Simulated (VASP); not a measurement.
Wanted: the native input for a VASP 6.6.1 run.

* Task: single point
* Functional: PBE
* Potentials or basis: VASP PAW PBE potentials, release 64 (Nb_sv)
* Cutoff: 520 eV
* k mesh: 11 × 11 × 11
* Occupations: fermi-dirac, width 0.08 eV
* Spin: no spin polarisation
* Dipole correction: no
* Further INCAR settings: ALGO = Normal; EDIFF = 1e-07; NBANDS = 20

The structure of Nb lies in POSCAR:

```
Nb
1.0
    0.0000000000      2.9855314065      2.9855314065
    2.9855314065      0.0000000000      2.9855314065
    2.9855314065      2.9855314065      0.0000000000
Nb
2
Direct
    0.0000000000      0.0000000000      0.0000000000
    0.2500000000      0.2500000000      0.2500000000
```

This isn't the form of Nb at room conditions, which is bcc.

The input as run:

INCAR

```
SYSTEM = Nb
PREC     = Accurate       ! precision mode
ENCUT    = 520            ! plane-wave cutoff, eV
EDIFF    = 1E-7           ! SCF threshold, eV
ISMEAR   = -1             ! smearing method
SIGMA    = 0.08           ! smearing width, eV
LREAL    = .False.        ! projectors in reciprocal space
LASPH    = .True.         ! aspherical terms in the spheres
NELM     = 80             ! most SCF steps
ALGO     = Normal         ! electronic algorithm
ISIF     = 2              ! what is computed and relaxed
LWAVE    = .False.        ! write WAVECAR
LCHARG   = .False.        ! write CHGCAR
GGA      = PE             ! functional
NBANDS   = 20             ! bands
```

KPOINTS

```
regular mesh
0
Gamma
  11 11 11
  0 0 0
```

Potentials or basis: VASP PAW PBE potentials, release 64 (Nb_sv).

The run is started by

```sh
$ cat potpaw_PBE.64/Nb_sv/POTCAR > POTCAR
$ mpirun -np 1 vasp_std > vasp.out
```

Results of the run:

The pressure is -1.9 GPa. The band gap on the k mesh is zero (bands 13 and 14 overlap by 0.95 eV).

Run time: 21 s on 1 thread of Intel(R) Xeon(R) 6975P-C (Granite Rapids), on a shared host, peak memory 0.19 GiB.
